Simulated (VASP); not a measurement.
# CuNiAu (P3m1) in VASP: a series of runs, part 3 of 3

VASP 6.6.1.

## (5) Single point, PBE, collinear spin, ferromagnetic start

Contents of INCAR:

```
SYSTEM = CuNiAu
PREC = Accurate
ENCUT = 600
EDIFF = 1E-6
ISMEAR = 1
SIGMA = 0.12
LREAL = .False.
LASPH = .True.
NELM = 200
ALGO = Normal
ISIF = 2
LWAVE = .False.
LCHARG = .False.
ISPIN = 2
MAGMOM = 0.01 0.11 0
LORBIT = 11
LMAXMIX = 4
GGA = PE
NBANDS = 27
GGA_COMPAT = .False.
```

Contents of KPOINTS:

```
Automatic mesh
0
Gamma
  3 3 1
  0 0 0
```

Contents of POSCAR:

```
CuNiAu
1.0
    2.7458229106      0.0000000000      0.0000000000
   -1.3729114553      2.3779523948      0.0000000000
    0.0000000000      0.0000000000      6.3409791168
Cu Ni Au
1 1 1
Direct
    0.0000000000      0.0000000000      0.3509230000
    0.6666666667      0.3333333333      0.6512210000
    0.3333333333      0.6666666667      0.9978560000
```

Potentials or basis: VASP PAW PBE potentials, release 64 (Cu, Ni, Au).

Started as:

```
> cat potpaw_PBE.64/Cu/POTCAR potpaw_PBE.64/Ni/POTCAR potpaw_PBE.64/Au/POTCAR > POTCAR
> mpirun -np 1 vasp_std > vasp.out
```

OUTCAR:

```text
SYSTEM = CuNiAu
   PREC = Accurate
   ENCUT = 600
   EDIFF = 1E-6
   ISMEAR = 1
   LREAL = .False.
   LASPH = .True.
   NELM = 200
   ISIF = 2
   ISPIN = 2
   LORBIT = 11
   GGA = PE

 ion  position               nearest neighbor table
   1  0.000  0.000  0.351-   2 2.48   2 2.48   2 2.48   3 2.74   3 2.74   3 2.74
   2  0.667  0.333  0.651-   1 2.48   1 2.48   1 2.48   3 2.71   3 2.71   3 2.71
   3  0.333  0.667  0.998-   2 2.71   2 2.71   2 2.71   1 2.74   1 2.74   1 2.74

  LATTYP: Found a hexagonal cell.
 ALAT       =     2.7458229106
 C/A-ratio  =     2.3093183076

  Lattice vectors:

 A1 = (   2.7458229106,   0.0000000000,   0.0000000000)
 A2 = (  -1.3729114553,   2.3779523948,   0.0000000000)
 A3 = (   0.0000000000,   0.0000000000,   6.3409791168)

Analysis of symmetry for initial positions (statically):
=====================================================================
 Subroutine PRICEL returns:
 Original cell was already a primitive cell.

 Routine SETGRP: Setting up the symmetry group for a
 hexagonal supercell.

 Subroutine GETGRP returns: Found  6 space group operations
 (whereof  6 operations were pure point group operations)
 out of a pool of 24 trial point group operations.

The static configuration has the point symmetry C_3v.

Analysis of symmetry for dynamics (positions and initial velocities):
=====================================================================
 Subroutine PRICEL returns:
 Original cell was already a primitive cell.

 Routine SETGRP: Setting up the symmetry group for a
 hexagonal supercell.

 Subroutine GETGRP returns: Found  6 space group operations
 (whereof  6 operations were pure point group operations)
 out of a pool of 24 trial point group operations.

The dynamic configuration has the point symmetry C_3v.

Analysis of structural, dynamic, and magnetic symmetry:
=====================================================================
 Subroutine PRICEL returns:
 Original cell was already a primitive cell.

 Routine SETGRP: Setting up the symmetry group for a
 hexagonal supercell.

 Subroutine GETGRP returns: Found  6 space group operations
 (whereof  6 operations were pure point group operations)
 out of a pool of 24 trial point group operations.

The overall configuration has the point symmetry C_3v.

 Subroutine INISYM returns: Found  6 space group operations
 (whereof  6 operations are pure point group operations),
 and found     1 'primitive' translations

----------------------------------------------------------------------------------------

                                     Primitive cell

  volume of cell :      41.4030

  direct lattice vectors                    reciprocal lattice vectors
     2.745822911  0.000000000  0.000000000     0.364189546  0.210264933  0.000000000
    -1.372911455  2.377952395  0.000000000     0.000000000  0.420529865  0.000000000
     0.000000000  0.000000000  6.340979117     0.000000000  0.000000000  0.157704352

  length of vectors
     2.745822911  2.745822911  6.340979117     0.420529865  0.420529865  0.157704352

  position of ions in fractional coordinates (direct lattice)
     0.000000000  0.000000000  0.350923000
[... 52 lines left out ...]
   ISPIN  =      2    spin polarized calculation?
   LNONCOLLINEAR =      F non collinear calculations
   LSORBIT =      F    spin-orbit coupling
   LASPH  =      T    aspherical Exc in radial PAW
   ENCUT  =  600.0 eV  44.10 Ry    6.64 a.u.   5.48  5.48 12.66*2*pi/ulx,y,z
   NELM   =    200;   NELMIN=  2; NELMDL= -5     # of ELM steps
   EDIFF  = 0.1E-05   stopping-criterion for ELM
   LREAL  =      F    real-space projection
   EDIFFG = 0.1E-04   stopping-criterion for IOM
   NSW    =      0    number of steps for IOM
   IBRION =     -1    ionic relax: 0-MD 1-quasi-New 2-CG
   NFREE  =      0    steps in history (QN), initial steepest desc. (CG)
   ISIF   =      2    stress and relaxation
   ISYM   =      2    0-nonsym 1-usesym 2-fastsym
   POTIM  = 0.5000    time-step for ionic-motion
   TEBEG  =    0.0;   TEEND  =   0.0 temperature during run
   PSTRESS=    0.0 pullay stress
   NELECT =      32.0000    total number of electrons
   NUPDOWN=      -1.0000    fix difference up-down
   EMIN   =  10.00;   EMAX   =-10.00  energy-range for DOS
   EFERMI =   0.00;   METHOD = LEGACY
   ISMEAR =     1;   SIGMA  =   0.12  broadening in eV -4-tet -1-fermi 0-gaus
   EFERMI_NEDOS =   21; number of points for ismear=-14 and -15
   IALGO  =     38    algorithm
   IMIX   =      4    mixing-type and parameters
     AMIX     =   0.40;   BMIX     =  1.00
     AMIX_MAG =   1.60;   BMIX_MAG =  1.00
  volume/ion in A,a.u.               =      13.80        93.13
  Fermi-wavevector in a.u.,A,eV,Ry     =   1.502384  2.839093 30.710477  2.257156
  Thomas-Fermi vector in A             =   2.613631
   LORBIT       =     11    0 simple, 1 ext, 2 COOP (PROOUT), +10 PAW based schemes
   GGA     = PE    functional components
   LHFCALC =     F    Hartree Fock is set to
   AEXX    =    0.0000 exact exchange contribution
   IVDW    =     0    specifies the selected vdW correction
   LEPSILON=     F    determine dielectric tensor
   LRPA    =     F    only Hartree local field effects (RPA)
 spin polarized calculation
 Methfessel and Paxton  Order N= 1 SIGMA  =   0.12
  energy-cutoff  :      600.00
  volume of cell :       41.40
 maximum number of plane-waves:      1417
 NGX is ok and might be reduce to    24
   NGX = 11   NGY = 11   NGZ = 25

 number of electron      32.0000001 magnetization       0.1251933

 Free energy of the ion-electron system (eV)
  ---------------------------------------------------
  ext. energy  EPLUGINS =         0.00000000
  ---------------------------------------------------
  free energy    TOTEN  =       -12.10356408 eV

  energy without entropy =      -12.10663800  energy(sigma->0) =      -12.10458872

 E-fermi :   8.6939     XC(G=0): -12.6083

 val. band max:        8.6198801496   @ k =   0.3333   0.0000   0.0000
 cond. band min:       8.7674062073   @ k =   0.3333   0.0000   0.0000
 fundamental gap:      0.1475260577
 Fermi energy:         8.6939458503

 spin component 1

 k-point     1 :       0.0000    0.0000    0.0000
  band No.  band energies     occupation
      1      -1.2181      1.00000
      2       1.1444      1.00000
      3       3.5148      1.00000
      4       3.5937      1.00000
      5       3.5937      1.00000
      6       4.6006      1.00000
[... 79 lines left out ...]
     26      24.6047      0.00000
     27      25.3855      0.00000
 Fermi energy:         8.6939458503

 spin component 2

 k-point     1 :       0.0000    0.0000    0.0000
  band No.  band energies     occupation
      1      -1.2094      1.00000
      2       1.1523      1.00000
      3       3.5246      1.00000
      4       3.5955      1.00000
      5       3.5955      1.00000
      6       4.6136      1.00000
[... 79 lines left out ...]
     26      24.6230      0.00000
     27      25.3950      0.00000

------------------------ aborting loop because EDIFF is reached ----------------------------------------

  FORCE on cell =-STRESS in cart. coord.  units (eV):
  Direction    XX          YY          ZZ          XY          YZ          ZX
  --------------------------------------------------------------------------------------
  -------------------------------------------------------------------------------------
  Total        0.4841261      0.4841261     -0.4019471      0.0000000      0.0000000      0.0000000
  in kB       18.7342825     18.7342825    -15.5541913      0.0000000      0.0000000      0.0000000
  external PRESSURE =       7.3047912 kB  Pullay stress =       0.0000000 kB

 VOLUME and BASIS-vectors are now :
 -----------------------------------------------------------------------------
  energy-cutoff  :      600.00
  volume of cell :       41.40
      direct lattice vectors                 reciprocal lattice vectors
     2.745822911  0.000000000  0.000000000     0.364189546  0.210264933  0.000000000
    -1.372911455  2.377952395  0.000000000     0.000000000  0.420529865  0.000000000
     0.000000000  0.000000000  6.340979117     0.000000000  0.000000000  0.157704352

 POSITION                                       TOTAL-FORCE (eV/Angst)
 -----------------------------------------------------------------------------------
      0.00000      0.00000      2.22520         0.000000      0.000000     -0.077131
      1.37291      0.79265      4.12938        -0.000000     -0.000000      0.126958
     -0.00000      1.58530      6.32738        -0.000000      0.000000     -0.049827
 -----------------------------------------------------------------------------------
    total drift:                               -0.000000     -0.000000      0.000354

  FREE ENERGIE OF THE ION-ELECTRON SYSTEM (eV)
  ---------------------------------------------------
  free  energy   TOTEN  =       -12.1035640777 eV

  energy  without entropy=      -12.1066379955  energy(sigma->0) =      -12.10458872

 total charge

# of ion       s       p       d       tot
------------------------------------------
    1        0.425   0.314   9.169   9.908
    2        0.381   0.356   8.397   9.134
    3        0.617   0.455   8.720   9.793
--------------------------------------------------
tot          1.424   1.125  26.286  28.835

 magnetization (x)

# of ion       s       p       d       tot
------------------------------------------
    1       -0.000   0.003   0.005   0.007
    2        0.002   0.001   0.103   0.106
    3        0.001   0.003   0.002   0.007
--------------------------------------------------
tot          0.003   0.007   0.110   0.120
```

Wall time 61 s (1 thread of Intel Xeon 8259CL, shared host); peak memory 0.2 GiB.

Results:

| Quantity | Value |
| --- | --- |
| Free energy | -12.1036 eV |
| Pressure | 0.7 GPa |
| Largest force | 0.127 eV/Å |
| Net moment | 0.13 μB per cell |
| Site moments | Cu +0.01; Ni +0.11; Au +0.01 μB |
| Valence electrons inside the program's atomic spheres | Cu 9.91; Ni 9.13; Au 9.79 |

Forces on the atoms (eV/Å):
```
Cu   0.000  0.000 -0.077
Ni   0.000  0.000  0.127
Au   0.000  0.000 -0.050
```

Stress tensor (GPa, compression positive):
```
 1.87  0.00  0.00
 0.00  1.87  0.00
 0.00  0.00 -1.56
```

Levels at points of the mesh, in eV from the Fermi level:
Spin up:
```csv
k point,band 14,band 15,band 16,band 17,band 18,band 19
"(0.00, 0.00, 0.00)",-1.69,-0.95,-0.95,-0.64,-0.64,9.09
```
Spin down:
| k point | band 14 | band 15 | band 16 | band 17 | band 18 | band 19 |
| --- | --- | --- | --- | --- | --- | --- |
| (0.00, 0.00, 0.00) | -1.60 | -0.83 | -0.83 | -0.56 | -0.56 | 9.10 |

Caveat: the k points lie up to 0.99 Å⁻¹ apart; spin-orbit coupling is left out, which moves the levels of the heavy elements.

## (6) The runs side by side

| level | spin | k mesh | smearing | gap on the mesh (eV) | pressure (GPa) | moment (μB) | largest force (eV/Å) |
| --- | --- | --- | --- | --- | --- | --- | --- |
| PBEsol | off | 2 × 5 × 1 | gaussian 0.1 eV | none | 0.1 | - | 0.22 |
| BLYP | collinear, zero start | 3 × 3 × 1 | gaussian 0.1 eV | none | 10.6 | 0.00 | 0.08 |
| PBE | off | 1 × 6 × 3 | gaussian 0.1 eV | none | -9.1 | - | 0.44 |
| PBE | collinear, ferromagnetic start | 3 × 3 × 1 | methfessel-paxton 0.12 eV | none | 0.7 | 0.13 | 0.13 |

Alike in all rows: task single point; potentials or basis VASP PAW PBE potentials, release 64 (Cu, Ni, Au); cell as given; cutoff (eV) 600.

Caveats: all runs use coarse meshes; spin-orbit coupling is left out, which moves the levels of the heavy elements; the PAW data sets were made with another functional, which shifts forces and pressure a little (some runs).

Absolute energies hang on the potentials; compare differences alone.
